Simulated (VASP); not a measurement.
# HfTe6Mo (P4/mmm) in VASP: single point with PBE

Aim: the single point of HfTe6Mo with PBE.

Program: VASP 6.6.1. These are calculated values, not measurements. Logs are shortened: lines on timing, memory, paths and dates and some standing lists are left out, and cuts for length are marked.

### 1 The cell of the first run

The structure is tetragonal, space group P4/mmm (No. 123). Conventional cell: a = 4.335 Å, b = 4.335 Å, c = 12.870 Å, α = 90.00°, β = 90.00°, γ = 90.00°. Hf (site symmetry 4/mmm) has 8 Te at 3.38 Å and 4 Hf at 4.33 Å within 4.4 Å. Te (site symmetry 4mm) has 1 Te at 2.83 Å and 4 Hf at 3.38 Å within 3.7 Å. Te (site symmetry 2mm) has 2 Mo at 2.81 Å and 5 Te at 3.07 to 3.58 Å within 3.7 Å. Within 3.7 Å of Mo (site symmetry 4/mmm) lie 8 Te at 2.81 Å.

The cell was generated, and may not be a known phase.

### 2 Single point, PBE

The input, INCAR:

```
PREC     = Accurate       # precision mode
ENCUT    = 500            # plane-wave cutoff, eV
EDIFF    = 1E-6           # SCF threshold, eV
ISMEAR   = 0              # smearing method
SIGMA    = 0.2            # smearing width, eV
LREAL    = False          # projectors in reciprocal space
LASPH    = True           # aspherical terms in the spheres
NELM     = 120            # most SCF steps
ALGO     = Normal         # electronic algorithm
ISIF     = 2              # what is computed and relaxed
LWAVE    = False          # write WAVECAR
LCHARG   = False          # write CHGCAR
GGA      = PE             # functional
NBANDS   = 40             # bands
GGA_COMPAT= False
```

The input, KPOINTS:

```
regular mesh
0
Gamma
  3 3 2
```

The input, POSCAR:

```
HfTe6Mo
1.0
    4.3346224159      0.0000000000      0.0000000000
    0.0000000000      4.3346224159      0.0000000000
    0.0000000000      0.0000000000     12.8702109981
Hf Te Mo
1 6 1
Direct
    0.0000000000      0.0000000000      0.0000000000
    0.5000000000      0.5000000000      0.1099767728
    0.0000000000      0.5000000000      0.6390743343
    0.5000000000      0.5000000000      0.8900232272
    0.5000000000      0.0000000000      0.6390743343
    0.0000000000      0.5000000000      0.3609256657
    0.5000000000      0.0000000000      0.3609256657
    0.0000000000      0.0000000000      0.5000000000
```

Potentials or basis: VASP PAW PBE potentials, release 64 (Hf_pv, Te, Mo_sv).

Launch:

```bash
$ cat potpaw_PBE.64/Hf_pv/POTCAR potpaw_PBE.64/Te/POTCAR potpaw_PBE.64/Mo_sv/POTCAR > POTCAR
$ mpirun -np 1 vasp_std > vasp.out
```

OUTCAR:

```text
PREC = Accurate
   ENCUT = 500
   EDIFF = 1E-6
   ISMEAR = 0
   LREAL = False
   LASPH = True
   NELM = 120
   ISIF = 2
   GGA = PE

 ion  position               nearest neighbor table
   1  0.000  0.000  0.000-   2 3.38   4 3.38   2 3.38   4 3.38   2 3.38   4 3.38   2 3.38   4 3.38

   2  0.500  0.500  0.110-   4 2.83   1 3.38   1 3.38   1 3.38   1 3.38
   3  0.000  0.500  0.639-   8 2.81   8 2.81   5 3.07   5 3.07   5 3.07   5 3.07   6 3.58
   4  0.500  0.500  0.890-   2 2.83   1 3.38   1 3.38   1 3.38   1 3.38
   5  0.500  0.000  0.639-   8 2.81   8 2.81   3 3.07   3 3.07   3 3.07   3 3.07   7 3.58
   6  0.000  0.500  0.361-   8 2.81   8 2.81   7 3.07   7 3.07   7 3.07   7 3.07   3 3.58
   7  0.500  0.000  0.361-   8 2.81   8 2.81   6 3.07   6 3.07   6 3.07   6 3.07   5 3.58
   8  0.000  0.000  0.500-   3 2.81   5 2.81   6 2.81   7 2.81   3 2.81   6 2.81   5 2.81   7 2.81

  LATTYP: Found a simple tetragonal cell.
 ALAT       =     4.3346224159
 C/A-ratio  =     2.9691654228

  Lattice vectors:

 A1 = (   4.3346224159,   0.0000000000,   0.0000000000)
 A2 = (   0.0000000000,   4.3346224159,   0.0000000000)
 A3 = (   0.0000000000,   0.0000000000,  12.8702109981)

Analysis of symmetry for initial positions (statically):
=====================================================================
 Subroutine PRICEL returns:
 Original cell was already a primitive cell.

 Routine SETGRP: Setting up the symmetry group for a
 simple tetragonal supercell.

 Subroutine GETGRP returns: Found 16 space group operations
 (whereof 16 operations were pure point group operations)
 out of a pool of 16 trial point group operations.

The static configuration has the point symmetry D_4h.

Analysis of symmetry for dynamics (positions and initial velocities):
=====================================================================
 Subroutine PRICEL returns:
 Original cell was already a primitive cell.

 Routine SETGRP: Setting up the symmetry group for a
 simple tetragonal supercell.

 Subroutine GETGRP returns: Found 16 space group operations
 (whereof 16 operations were pure point group operations)
 out of a pool of 16 trial point group operations.

The dynamic configuration has the point symmetry D_4h.

 Subroutine INISYM returns: Found 16 space group operations
 (whereof 16 operations are pure point group operations),
 and found     1 'primitive' translations
[... 90 lines left out ...]
   EDIFFG = 0.1E-04   stopping-criterion for IOM
   NSW    =      0    number of steps for IOM
   IBRION =     -1    ionic relax: 0-MD 1-quasi-New 2-CG
   NFREE  =      0    steps in history (QN), initial steepest desc. (CG)
   ISIF   =      2    stress and relaxation
   ISYM   =      2    0-nonsym 1-usesym 2-fastsym
   POTIM  = 0.5000    time-step for ionic-motion
   TEBEG  =    0.0;   TEEND  =   0.0 temperature during run
   PSTRESS=    0.0 pullay stress
   NELECT =      60.0000    total number of electrons
   NUPDOWN=      -1.0000    fix difference up-down
   EMIN   =  10.00;   EMAX   =-10.00  energy-range for DOS
   EFERMI =   0.00;   METHOD = LEGACY
   ISMEAR =     0;   SIGMA  =   0.20  broadening in eV -4-tet -1-fermi 0-gaus
   EFERMI_NEDOS =   21; number of points for ismear=-14 and -15
   IALGO  =     38    algorithm
   IMIX   =      4    mixing-type and parameters
     AMIX     =   0.40;   BMIX     =  1.00
     AMIX_MAG =   1.60;   BMIX_MAG =  1.00
  volume/ion in A,a.u.               =      30.23       203.98
  Fermi-wavevector in a.u.,A,eV,Ry     =   1.028717  1.943993 14.398478  1.058258
  Thomas-Fermi vector in A             =   2.162728
   LORBIT       =      0    0 simple, 1 ext, 2 COOP (PROOUT), +10 PAW based schemes
   GGA     = PE    functional components
   LHFCALC =     F    Hartree Fock is set to
   AEXX    =    0.0000 exact exchange contribution
   IVDW    =     0    specifies the selected vdW correction
   LEPSILON=     F    determine dielectric tensor
   LRPA    =     F    only Hartree local field effects (RPA)
 non-spin polarized calculation
 Gauss-broadening in eV      SIGMA  =   0.20
  energy-cutoff  :      500.00
  volume of cell :      241.82
 maximum number of plane-waves:      6162
 NGX is ok and might be reduce to    32

 number of electron      60.0000006 magnetization

 Free energy of the ion-electron system (eV)
  ---------------------------------------------------
  ext. energy  EPLUGINS =         0.00000000
  ---------------------------------------------------
  free energy    TOTEN  =       -37.61046491 eV

  energy without entropy =      -37.36639791  energy(sigma->0) =      -37.48843141

 E-fermi :   6.5640     XC(G=0):  -9.5683

 val. band max:        6.5458757594   @ k =   0.3333   0.3333   0.5000
 cond. band min:       6.5900713763   @ k =   0.3333   0.0000   0.5000
 fundamental gap:      0.0441956169
 Fermi energy:         6.5640401459

 k-point     1 :       0.0000    0.0000    0.0000
  band No.  band energies     occupation
      1     -54.1387      2.00000
      2     -28.3895      2.00000
      3     -28.2423      2.00000
      4     -28.2423      2.00000
      5     -26.0678      2.00000
      6     -26.0678      2.00000
[... 247 lines left out ...]
     39       9.1539      0.00000
     40       9.1745      0.00000

------------------------ aborting loop because EDIFF is reached ----------------------------------------

  FORCE on cell =-STRESS in cart. coord.  units (eV):
  Direction    XX          YY          ZZ          XY          YZ          ZX
  --------------------------------------------------------------------------------------
  -------------------------------------------------------------------------------------
  Total       -0.3014677     -0.3014677      0.4291235      0.0000000      0.0000000     -0.0000000
  in kB       -1.9973913     -1.9973913      2.8431823      0.0000000      0.0000000     -0.0000000
  external PRESSURE =      -0.3838668 kB  Pullay stress =       0.0000000 kB

 VOLUME and BASIS-vectors are now :
 -----------------------------------------------------------------------------
  energy-cutoff  :      500.00
  volume of cell :      241.82
      direct lattice vectors                 reciprocal lattice vectors
     4.334622416  0.000000000  0.000000000     0.230700602  0.000000000  0.000000000
     0.000000000  4.334622416  0.000000000     0.000000000  0.230700602  0.000000000
     0.000000000  0.000000000 12.870210998     0.000000000  0.000000000  0.077698804

 POSITION                                       TOTAL-FORCE (eV/Angst)
 -----------------------------------------------------------------------------------
      0.00000      0.00000      0.00000        -0.000000     -0.000000      0.000000
      2.16731      2.16731      1.41542        -0.000000      0.000000     -0.015389
      0.00000      2.16731      8.22502         0.000000      0.000000     -0.016114
      2.16731      2.16731     11.45479        -0.000000      0.000000      0.015389
      2.16731      0.00000      8.22502        -0.000000     -0.000000     -0.016114
      0.00000      2.16731      4.64519        -0.000000     -0.000000      0.016114
      2.16731      0.00000      4.64519         0.000000     -0.000000      0.016114
      0.00000      0.00000      6.43511        -0.000000     -0.000000      0.000000
 -----------------------------------------------------------------------------------
    total drift:                               -0.000000     -0.000000      0.000000

  FREE ENERGIE OF THE ION-ELECTRON SYSTEM (eV)
  ---------------------------------------------------
  free  energy   TOTEN  =       -37.6104649053 eV

  energy  without entropy=      -37.3663979069  energy(sigma->0) =      -37.48843141
```

OSZICAR:

```text
N       E                     dE             d eps       ncg     rms          rms(c)
DAV:   1     0.345351680578E+03    0.34535E+03   -0.26822E+04   544   0.124E+03
DAV:   2    -0.147218609962E+02   -0.36007E+03   -0.34635E+03   592   0.260E+02
DAV:   3    -0.396221948248E+02   -0.24900E+02   -0.24181E+02   624   0.579E+01
DAV:   4    -0.403537306151E+02   -0.73154E+00   -0.72751E+00   672   0.102E+01
DAV:   5    -0.403743846758E+02   -0.20654E-01   -0.20639E-01   632   0.160E+00    0.264E+01
DAV:   6    -0.428888577395E+02   -0.25145E+01   -0.35998E+01   664   0.100E+01    0.240E+01
DAV:   7    -0.394809369430E+02    0.34079E+01   -0.52775E+01   688   0.134E+01    0.168E+01
DAV:   8    -0.388066847531E+02    0.67425E+00   -0.17479E+01   600   0.111E+01    0.754E+00
DAV:   9    -0.376836869303E+02    0.11230E+01   -0.62525E+00   608   0.745E+00    0.306E+00
DAV:  10    -0.376157382920E+02    0.67949E-01   -0.68606E-01   600   0.197E+00    0.187E+00
DAV:  11    -0.376110821395E+02    0.46562E-02   -0.43559E-02   584   0.665E-01    0.118E+00
DAV:  12    -0.376164237792E+02   -0.53416E-02   -0.18194E-02   640   0.329E-01    0.894E-01
DAV:  13    -0.376181216913E+02   -0.16979E-02   -0.14173E-01   616   0.449E-01    0.825E-01
DAV:  14    -0.376112998316E+02    0.68219E-02   -0.19049E-02   616   0.228E-01    0.283E-01
DAV:  15    -0.376105524146E+02    0.74742E-03   -0.18129E-03   688   0.822E-02    0.105E-01
DAV:  16    -0.376104898187E+02    0.62596E-04   -0.14227E-04   656   0.285E-02    0.532E-02
DAV:  17    -0.376104645912E+02    0.25228E-04   -0.15513E-04   656   0.232E-02    0.143E-02
DAV:  18    -0.376104649053E+02   -0.31415E-06   -0.33542E-06   496   0.732E-03
   1 F= -.37610465E+02 E0= -.37488431E+02  d E =-.244067E+00
```

stdout:

```text
POSCAR found type information on POSCAR HfTeMo
 POSCAR found :  3 types and       8 ions
 scaLAPACK will be used
 LDA part: xc-table for (Slater+PW92), standard interpolation
 POSCAR, INCAR and KPOINTS ok, starting setup
 FFT: planning ... GRIDC
 FFT: planning ... GRID_SOFT
 FFT: planning ... GRID
 WAVECAR not read
 entering main loop
```

Run time: 82 s. Hardware: 1 thread of Intel Xeon 8481C, shared host; peak memory 0.32 GiB.

What came out:

```
Free energy            : -37.6105 eV
Pressure               : 0.0 GPa
Largest force          : 0.016 eV/Å
Band gap on the k mesh : zero (bands 30 and 31 overlap by 0.17 eV)
```

Forces on the atoms (eV/Å):
```
Hf   0.000  0.000  0.000
Te   0.000  0.000 -0.015
Te   0.000  0.000 -0.016
Te   0.000  0.000  0.015
Te   0.000  0.000 -0.016
Te   0.000  0.000  0.016
Te   0.000  0.000  0.016
Mo   0.000  0.000  0.000
```

Stress tensor (GPa, compression positive):
```
-0.20  0.00  0.00
 0.00 -0.20  0.00
 0.00  0.00  0.28
```

Caveat: the k points lie up to 0.48 Å⁻¹ apart; spin-orbit coupling is left out, which moves the levels of the heavy elements; this functional lacks dispersion, which binds layers or chains, so the pressure and a relaxed spacing across them are unreliable.

The gap in the log of VASP goes by the Fermi energy; the results here count the filled bands.